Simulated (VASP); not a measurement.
Wanted: the native input for a VASP 6.6.1 run.

```
Task                   : single point
Functional             : r2SCAN
Potentials or basis    : VASP PAW PBE potentials, release 64 (Y_sv, N)
Cutoff                 : 660 eV
k mesh                 : 9 × 9 × 9
Occupations            : gaussian, width 0.01 eV
Spin                   : no spin polarisation
Dipole correction      : no
Further INCAR settings : ALGO = Normal; EDIFF = 1e-06; NBANDS = 15
```

YN:

```
CELL_PARAMETERS angstrom
0.00000 2.43850 2.43850
2.43850 0.00000 2.43850
2.43850 2.43850 0.00000
ATOMIC_POSITIONS crystal
Y 0.00000 0.00000 0.00000
N 0.50000 0.50000 0.50000
```

These files were run (other wordings do the same):

POSCAR

```
YN
1.0
    0.0000000000      2.4385000000      2.4385000000
    2.4385000000      0.0000000000      2.4385000000
    2.4385000000      2.4385000000      0.0000000000
Y N
1 1
Direct
    0.0000000000      0.0000000000      0.0000000000
    0.5000000000      0.5000000000      0.5000000000
```

INCAR.step1

```
PREC     = Accurate       # precision mode
ENCUT    = 660            # plane-wave cutoff, eV
ISMEAR   = 0              # smearing method
SIGMA    = 0.01           # smearing width, eV
LREAL    = False          # projectors in reciprocal space
LASPH    = True           # aspherical terms in the spheres
NELM     = 120            # most SCF steps
NBANDS   = 15             # bands
GGA      = PE             # functional
ALGO     = Normal         # electronic algorithm
EDIFF    = 1E-5           # SCF threshold, eV
LWAVE    = True           # write WAVECAR
LCHARG   = False          # write CHGCAR
GGA_COMPAT= False
```

INCAR.step2

```
PREC     = Accurate       # precision mode
ENCUT    = 660            # plane-wave cutoff, eV
EDIFF    = 1E-6           # SCF threshold, eV
ISMEAR   = 0              # smearing method
SIGMA    = 0.01           # smearing width, eV
LREAL    = False          # projectors in reciprocal space
LASPH    = True           # aspherical terms in the spheres
NELM     = 120            # most SCF steps
ALGO     = Normal         # electronic algorithm
ISIF     = 2              # what is computed and relaxed
LWAVE    = False          # write WAVECAR
LCHARG   = False          # write CHGCAR
METAGGA  = R2SCAN         # meta-GGA
LMIXTAU  = True         
NBANDS   = 15             # bands
ISTART   = 1            
GGA_COMPAT= False
```

KPOINTS

```
regular mesh
0
Gamma
  9 9 9
```

Potentials or basis: VASP PAW PBE potentials, release 64 (Y_sv, N).

Launch:

```bash
$ cat potpaw_PBE.64/Y_sv/POTCAR potpaw_PBE.64/N/POTCAR > POTCAR
$ cp INCAR.step1 INCAR
$ mpirun -np 1 vasp_std > vasp.out
$ cp INCAR.step2 INCAR
$ mpirun -np 1 vasp_std > vasp.out
```

Results of the run:

- Pressure: 1.7 GPa
- Band gap on the k mesh: 0.64 eV (least direct gap 1.05 eV)

Caveat: the PAW data sets were made with another functional, which shifts forces and pressure a little; an odd mesh through Γ misses points on the zone boundary, where band edges can lie.

Run time: 90 s on 1 thread of AMD EPYC 7R43 64-Core Processor (Zen 3), with other jobs on the host, peak memory 0.17 GiB.
